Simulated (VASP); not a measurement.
A run of VASP 6.6.1:

File INCAR:

```
ALGO     = Normal         # electronic algorithm
EDIFF    = 1E-6           # SCF threshold, eV
EDIFFG   = -0.025         # ionic threshold
ENCUT    = 600            # plane-wave cutoff, eV
GGA      = PE             # functional
IBRION   = 2              # ionic algorithm
ISIF     = 3              # what is computed and relaxed
ISMEAR   = 0              # smearing method
LASPH    = T              # aspherical terms in the spheres
LCHARG   = F              # write CHGCAR
LREAL    = F              # projectors in reciprocal space
LWAVE    = F              # write WAVECAR
NELM     = 80             # most SCF steps
NSW      = 80             # ionic steps
PREC     = Accurate       # precision mode
SIGMA    = 0.1            # smearing width, eV
```

The input KPOINTS:

```
k-points
0
Gamma
  2 3 3
```

The input POSCAR:

```
Al5GaAs6
1.0
   -0.0760027203     -0.0263240040      6.4063946109
    7.0386014205      0.0264504182     -0.0800573782
   -3.4963939762      6.0887800934      0.0160152254
Al Ga As
5 1 6
Direct
    0.9989232608      0.3495803045      0.3340926158
    1.0014378408      0.0025785387      0.6619096151
    0.9979800206      0.6671103833      0.0181345198
    0.5071317226      0.6645614045      0.3262262753
    0.5044034843      0.3259534945      0.6778966966
    0.5165139040      0.0232893700      0.0088858993
    0.3735239143      0.3387296685      0.3339472463
    0.3692654667      0.9892432150      0.6551586116
    0.3790264968      0.6644648368      0.0080562597
    0.8648136170      0.6653529484      0.3187313220
    0.8748513589      0.3239950130      0.6648750923
    0.8561289131     -0.0148591771     -0.0079141538
```

Potentials or basis: VASP PAW PBE potentials, release 64 (Al, Ga_d, As).

Launch:

```bash
$ cat potpaw_PBE.64/Al/POTCAR potpaw_PBE.64/Ga_d/POTCAR potpaw_PBE.64/As/POTCAR > POTCAR
$ mpirun -np 1 vasp_std > vasp.out
```

Hardware: 1 thread of Oxide Virtual Turin-like Processor, with other jobs on the host.

**Question.** How long does it take, and how much memory?

**Answer.** Run time: 31 min on 1 thread of Oxide Virtual Turin-like Processor, with other jobs on the host, peak memory 0.5 GiB. Counts: scf iterations 108, k points 10, ion steps 16.
